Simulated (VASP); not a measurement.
# MoS2 in VASP: single point with PBEsol+D3(BJ)

Aim: the single point of MoS2 with PBEsol+D3(BJ).

All numbers are computed with VASP 6.6.1; they aren't measurements. Logs are shortened: lines on timing, memory, paths and dates and some standing lists are left out, and cuts for length are marked.

### Step 1. The cell of the first run

The cell holds a sheet with vacuum, 3 atoms: a = 3.117 Å, b = 3.117 Å, c = 30.040 Å, α = 90.00°, β = 90.00°, γ = 120.00°.

### Step 2. Single point, PBEsol+D3(BJ)

INCAR reads:

```
SYSTEM = MoS2
ALGO = Normal
DIPOL = 0.5 0.5 0.285
EDIFF = 1E-6
ENCUT = 400
GGA = PS
GGA_COMPAT = .False.
IDIPOL = 3
ISIF = 2
ISMEAR = 0
IVDW = 12
LASPH = .True.
LCHARG = .False.
LDIPOL = .True.
LREAL = .False.
LWAVE = .False.
NBANDS = 20
NELM = 120
NELMDL = -8
PREC = Accurate
SIGMA = 0.03
```

KPOINTS reads:

```
k-points
0
Gamma
  12 12 1
  0 0 0
```

POSCAR reads:

```
MoS2
1.0
    3.1168889720      0.0000000000      0.0000000000
   -1.5584444860      2.6993050305      0.0000000000
    0.0000000000      0.0000000000     30.0399999981
S Mo
2 1
Direct
    0.6666666667      0.3333333333      0.2328845121
    0.6666666667      0.3333333333      0.3370222789
    0.3333333333      0.6666666667      0.2849533955
```

Potentials or basis: VASP PAW PBE potentials, release 64 (S, Mo_sv).

Command:

```
cat potpaw_PBE.64/S/POTCAR potpaw_PBE.64/Mo_sv/POTCAR > POTCAR
mpirun -np 1 vasp_std > vasp.out
```

OUTCAR:

```text
SYSTEM = MoS2
   EDIFF = 1E-6
   ENCUT = 400
   GGA = PS
   ISIF = 2
   ISMEAR = 0
   IVDW = 12
   LASPH = .True.
   LREAL = .False.
   NELM = 120
   NELMDL = -8
   PREC = Accurate
 IVDW          = 12

 ion  position               nearest neighbor table
   1  0.667  0.333  0.233-   3 2.38   3 2.38   3 2.38
   2  0.667  0.333  0.337-   3 2.38   3 2.38   3 2.38
   3  0.333  0.667  0.285-   1 2.38   2 2.38   1 2.38   2 2.38   1 2.38   2 2.38

  LATTYP: Found a hexagonal cell.
 ALAT       =     3.1168889720
 C/A-ratio  =     9.6378152279

  Lattice vectors:

 A1 = (   3.1168889720,   0.0000000000,   0.0000000000)
 A2 = (  -1.5584444860,   2.6993050305,   0.0000000000)
 A3 = (   0.0000000000,   0.0000000000,  30.0399999981)

Analysis of symmetry for initial positions (statically):
=====================================================================
 Subroutine PRICEL returns:
 Original cell was already a primitive cell.

 Routine SETGRP: Setting up the symmetry group for a
 hexagonal supercell.

 Subroutine GETGRP returns: Found 12 space group operations
 (whereof  6 operations were pure point group operations)
 out of a pool of 24 trial point group operations.

The static configuration has the point symmetry C_3v.
 The point group associated with its full space group is D_3h.

Analysis of symmetry for dynamics (positions and initial velocities):
=====================================================================
 Subroutine PRICEL returns:
 Original cell was already a primitive cell.

 Routine SETGRP: Setting up the symmetry group for a
 hexagonal supercell.

 Subroutine GETGRP returns: Found 12 space group operations
 (whereof  6 operations were pure point group operations)
 out of a pool of 24 trial point group operations.

The dynamic configuration has the point symmetry C_3v.
 The point group associated with its full space group is D_3h.

 Subroutine INISYM returns: Found 12 space group operations
 (whereof  6 operations are pure point group operations),
 and found     1 'primitive' translations

----------------------------------------------------------------------------------------

                                     Primitive cell

  volume of cell :     252.7396

  direct lattice vectors                    reciprocal lattice vectors
     3.116888972  0.000000000  0.000000000     0.320832731  0.185232863  0.000000000
    -1.558444486  2.699305031  0.000000000     0.000000000  0.370465727  0.000000000
     0.000000000  0.000000000 30.039999998     0.000000000  0.000000000  0.033288948

  length of vectors
     3.116888972  3.116888972 30.039999998     0.370465727  0.370465727  0.033288948

  position of ions in fractional coordinates (direct lattice)
     0.666666667  0.333333333  0.232884512
     0.666666667  0.333333333  0.337022279
     0.333333333  0.666666667  0.284953395

  ion indices of the primitive-cell ions
   primitive index   ion index
                 1           1
                 2           2
                 3           3

----------------------------------------------------------------------------------------

 KPOINTS: k-points

Automatic generation of k-mesh.
 Grid dimensions read from file:
 generate k-points for:   12   12    1

 Generating k-lattice:

  Cartesian coordinates                     Fractional coordinates (reciprocal lattice)
     0.026736061  0.015436072  0.000000000     0.083333333  0.000000000  0.000000000
     0.000000000  0.030872144  0.000000000     0.000000000  0.083333333  0.000000000
     0.000000000  0.000000000  0.033288948     0.000000000  0.000000000  1.000000000

  Length of vectors
     0.030872144  0.030872144  0.033288948

  Shift w.r.t. Gamma in fractional coordinates (k-lattice)
     0.000000000  0.000000000  0.000000000

 Subroutine IBZKPT returns following result:
 ===========================================

 Found     19 irreducible k-points:

 Following reciprocal coordinates:
            Coordinates               Weight
  0.000000  0.000000  0.000000      1.000000
  0.083333 -0.000000  0.000000      6.000000
  0.166667  0.000000  0.000000      6.000000
  0.250000  0.000000  0.000000      6.000000
  0.333333  0.000000  0.000000      6.000000
  0.416667 -0.000000  0.000000      6.000000
[... 11 lines left out ...]
  0.333333  0.250000  0.000000     12.000000
  0.333333  0.333333  0.000000      2.000000
   k-points           NKPTS =     19   k-points in BZ     NKDIM =     19   number of bands    NBANDS=     20
   number of dos      NEDOS =    301   number of ions     NIONS =      3
   total plane-waves  NPLWV =  78400
   dimension x,y,z NGX =    20 NGY =   20 NGZ =  196
   dimension x,y,z NGXF=    40 NGYF=   40 NGZF=  392
   ions per type =               2   1
   NGX,Y,Z   is equivalent  to a cutoff of  10.67, 10.67, 10.85 a.u.
   NGXF,Y,Z  is equivalent  to a cutoff of  21.33, 21.33, 21.69 a.u.
 SYSTEM =  MoS2
   PREC   = accura    normal or accurate (medium, high low for compatibility)
   ISTART =      0    job   : 0-new  1-cont  2-samecut
   ICHARG =      2    charge: 1-file 2-atom 10-const
   ISPIN  =      1    spin polarized calculation?
   LNONCOLLINEAR =      F non collinear calculations
   LSORBIT =      F    spin-orbit coupling
   LASPH  =      T    aspherical Exc in radial PAW
   ENCUT  =  400.0 eV  29.40 Ry    5.42 a.u.   5.08  5.08 48.99*2*pi/ulx,y,z
   NELM   =    120;   NELMIN=  2; NELMDL= -8     # of ELM steps
   EDIFF  = 0.1E-05   stopping-criterion for ELM
   LREAL  =      F    real-space projection
   EDIFFG = 0.1E-04   stopping-criterion for IOM
   NSW    =      0    number of steps for IOM
   IBRION =     -1    ionic relax: 0-MD 1-quasi-New 2-CG
   NFREE  =      0    steps in history (QN), initial steepest desc. (CG)
   ISIF   =      2    stress and relaxation
   ISYM   =      2    0-nonsym 1-usesym 2-fastsym
   POTIM  = 0.5000    time-step for ionic-motion
   TEBEG  =    0.0;   TEEND  =   0.0 temperature during run
   PSTRESS=    0.0 pullay stress
   NELECT =      26.0000    total number of electrons
   NUPDOWN=      -1.0000    fix difference up-down
   EMIN   =  10.00;   EMAX   =-10.00  energy-range for DOS
   EFERMI =   0.00;   METHOD = LEGACY
   ISMEAR =     0;   SIGMA  =   0.03  broadening in eV -4-tet -1-fermi 0-gaus
   EFERMI_NEDOS =   21; number of points for ismear=-14 and -15
   IALGO  =     38    algorithm
   IMIX   =      4    mixing-type and parameters
     AMIX     =   0.40;   BMIX     =  1.00
     AMIX_MAG =   1.60;   BMIX_MAG =  1.00
  volume/ion in A,a.u.               =      84.25       568.52
  Fermi-wavevector in a.u.,A,eV,Ry     =   0.767082  1.449574  8.005860  0.588414
  Thomas-Fermi vector in A             =   1.867560
   LORBIT       =      0    0 simple, 1 ext, 2 COOP (PROOUT), +10 PAW based schemes
   GGA     = PS    functional components
   LHFCALC =     F    Hartree Fock is set to
   AEXX    =    0.0000 exact exchange contribution
   IVDW    =    12    specifies the selected vdW correction
   LEPSILON=     F    determine dielectric tensor
   LRPA    =     F    only Hartree local field effects (RPA)
 non-spin polarized calculation
 Gauss-broadening in eV      SIGMA  =   0.03
  energy-cutoff  :      400.00
  volume of cell :      252.74
 maximum number of plane-waves:      4627
   NGX = 11   NGY = 11   NGZ = 97

 dipolmoment           0.000000      0.000000     -0.000006 electrons x Angstroem

 number of electron      26.0000002 magnetization

 dipolmoment           0.000000      0.000000      0.000003 electrons x Angstroem

 Free energy of the ion-electron system (eV)
  ---------------------------------------------------
  ext. energy  EPLUGINS =         0.00000000
  ---------------------------------------------------
  free energy    TOTEN  =       -23.41711112 eV

  energy without entropy =      -23.41711112  energy(sigma->0) =      -23.41711112

 E-fermi :  -2.8935     XC(G=0):  -2.6211

 val. band max:       -3.2269238316   @ k =   0.3333   0.3333   0.0000
 cond. band min:      -1.3261134249   @ k =   0.3333   0.3333   0.0000
 fundamental gap:      1.9008104067
 Fermi energy:        -2.8935239676

 k-point     1 :       0.0000    0.0000    0.0000
  band No.  band energies     occupation
      1     -63.9056      2.00000
      2     -38.1392      2.00000
      3     -37.8427      2.00000
      4     -37.8427      2.00000
      5     -17.5325      2.00000
      6     -16.1748      2.00000
[... 12 lines left out ...]
     19       2.3772      0.00000
     20       2.7444      0.00000

 k-point     2 :       0.0833   -0.0000    0.0000
  band No.  band energies     occupation
      1     -63.9022      2.00000
      2     -38.1328      2.00000
      3     -37.8748      2.00000
      4     -37.8499      2.00000
      5     -17.4192      2.00000
      6     -16.1277      2.00000
[... 12 lines left out ...]
     19       2.5194      0.00000
     20       2.8948      0.00000

 k-point     3 :       0.1667    0.0000    0.0000
  band No.  band energies     occupation
      1     -63.8931      2.00000
      2     -38.1153      2.00000
      3     -37.9623      2.00000
      4     -37.8697      2.00000
      5     -17.0963      2.00000
      6     -15.9936      2.00000
[... 12 lines left out ...]
     19       2.9359      0.00000
     20       3.3245      0.00000

 k-point     4 :       0.2500    0.0000    0.0000
  band No.  band energies     occupation
      1     -63.8805      2.00000
      2     -38.0912      2.00000
      3     -38.0800      2.00000
      4     -37.8966      2.00000
      5     -16.6156      2.00000
      6     -15.7958      2.00000
[... 12 lines left out ...]
     19       3.5865      0.00000
     20       4.0256      0.00000

 k-point     5 :       0.3333    0.0000    0.0000
  band No.  band energies     occupation
      1     -63.8679      2.00000
      2     -38.1956      2.00000
      3     -38.0672      2.00000
      4     -37.9234      2.00000
      5     -16.0700      2.00000
      6     -15.5767      2.00000
[... 12 lines left out ...]
     19       4.2768      0.00000
     20       4.7836      0.00000

 k-point     6 :       0.4167   -0.0000    0.0000
  band No.  band energies     occupation
      1     -63.8587      2.00000
      2     -38.2789      2.00000
      3     -38.0495      2.00000
      4     -37.9429      2.00000
      5     -15.6081      2.00000
      6     -15.3991      2.00000
[... 12 lines left out ...]
     19       4.5312      0.00000
     20       4.8291      0.00000

 k-point     7 :       0.5000    0.0000    0.0000
  band No.  band energies     occupation
      1     -63.8553      2.00000
      2     -38.3092      2.00000
      3     -38.0429      2.00000
      4     -37.9501      2.00000
      5     -15.4200      2.00000
      6     -15.3296      2.00000
[... 12 lines left out ...]
     19       4.6534      0.00000
     20       5.1440      0.00000
[... 162 lines left out ...]
 k-point    15 :       0.3333    0.1667    0.0000
  band No.  band energies     occupation
      1     -63.8553      2.00000
      2     -38.2511      2.00000
      3     -38.0430      2.00000
      4     -38.0112      2.00000
      5     -15.4458      2.00000
      6     -15.3085      2.00000
[... 12 lines left out ...]
     19       5.5004      0.00000
     20       5.5298      0.00000

 k-point    16 :       0.4167    0.1667    0.0000
  band No.  band energies     occupation
      1     -63.8524      2.00000
      2     -38.2712      2.00000
      3     -38.0375      2.00000
      4     -38.0238      2.00000
      5     -15.2807      2.00000
      6     -15.2413      2.00000
[... 12 lines left out ...]
     19       6.0447      0.00000
     20       6.0543      0.00000

 k-point    17 :       0.2500    0.2500    0.0000
  band No.  band energies     occupation
      1     -63.8553      2.00000
      2     -38.2236      2.00000
      3     -38.0431      2.00000
      4     -38.0398      2.00000
      5     -15.4542      2.00000
      6     -15.3014      2.00000
[... 12 lines left out ...]
     19       5.2651      0.00000
     20       5.5413      0.00000

 k-point    18 :       0.3333    0.2500    0.0000
  band No.  band energies     occupation
      1     -63.8507      2.00000
      2     -38.2292      2.00000
      3     -38.0865      2.00000
      4     -38.0342      2.00000
      5     -15.2003      2.00000
      6     -15.1869      2.00000
[... 12 lines left out ...]
     19       5.0964      0.00000
     20       6.1650      0.00000

 k-point    19 :       0.3333    0.3333    0.0000
  band No.  band energies     occupation
      1     -63.8490      2.00000
      2     -38.1938      2.00000
      3     -38.1414      2.00000
      4     -38.0310      2.00000
      5     -15.1382      2.00000
      6     -15.1086      2.00000
[... 12 lines left out ...]
     19       4.3902      0.00000
     20       6.4557      0.00000

------------------------ aborting loop because EDIFF is reached ----------------------------------------

 vacuum level on the upper side and lower side of the slab       (xc-potential included)        -0.007        -0.008

 Edisp (eV)   -0.74965

 E8    (eV) :    -0.4917

  FORCE on cell =-STRESS in cart. coord.  units (eV):
  Direction    XX          YY          ZZ          XY          YZ          ZX
  --------------------------------------------------------------------------------------
  -------------------------------------------------------------------------------------
  Total      -0.09270    -0.09270    -0.11341     0.00000     0.00000     0.00000
  in kB      -0.58767    -0.58767    -0.71893     0.00000     0.00000     0.00000
  external pressure =       -0.63 kB  Pullay stress =        0.00 kB

 VOLUME and BASIS-vectors are now :
 -----------------------------------------------------------------------------
  energy-cutoff  :      400.00
  volume of cell :      252.74
      direct lattice vectors                 reciprocal lattice vectors
     3.116888972  0.000000000  0.000000000     0.320832731  0.185232863  0.000000000
    -1.558444486  2.699305031  0.000000000     0.000000000  0.370465727  0.000000000
     0.000000000  0.000000000 30.039999998     0.000000000  0.000000000  0.033288948

 POSITION                                       TOTAL-FORCE (eV/Angst)
 -----------------------------------------------------------------------------------
      1.55844      0.89977      6.99585         0.000000     -0.000000     -0.000641
      1.55844      0.89977     10.12415         0.000000     -0.000000      0.000641
     -0.00000      1.79954      8.56000        -0.000000      0.000000      0.000000
 -----------------------------------------------------------------------------------
    total drift:                                0.000001     -0.000001      0.000044

  FREE ENERGIE OF THE ION-ELECTRON SYSTEM (eV)
  ---------------------------------------------------
  free  energy   TOTEN  =       -24.1667656233 eV

  energy  without entropy=      -24.1667656233  energy(sigma->0) =      -24.16676562

 vacuum level on the upper side and lower side of the slab         2.673         2.673
```

It took 2.6 min on 1 thread of Intel Xeon 8481C, shared host; peak memory 0.29 GiB.

What came out:

```yaml
Free_energy: -24.1668 eV
Band_gap_on_the_k_mesh: 1.90 eV
Dispersion_energy_per_atom: -0.250 eV
```

Levels at points of the mesh, in eV from the valence-band top:
| k point | band 11 | band 12 | band 13 | band 14 | band 15 | band 16 |
| --- | --- | --- | --- | --- | --- | --- |
| (0.00, 0.00, 0.00) | -1.42 | -1.42 | -0.17 | 2.95 | 2.95 | 3.21 |
| (0.50, 0.00, 0.00) | -2.01 | -0.83 | -0.68 | 2.50 | 2.98 | 3.98 |

Caveat: the PAW data sets were made with another functional, which shifts forces and pressure a little.
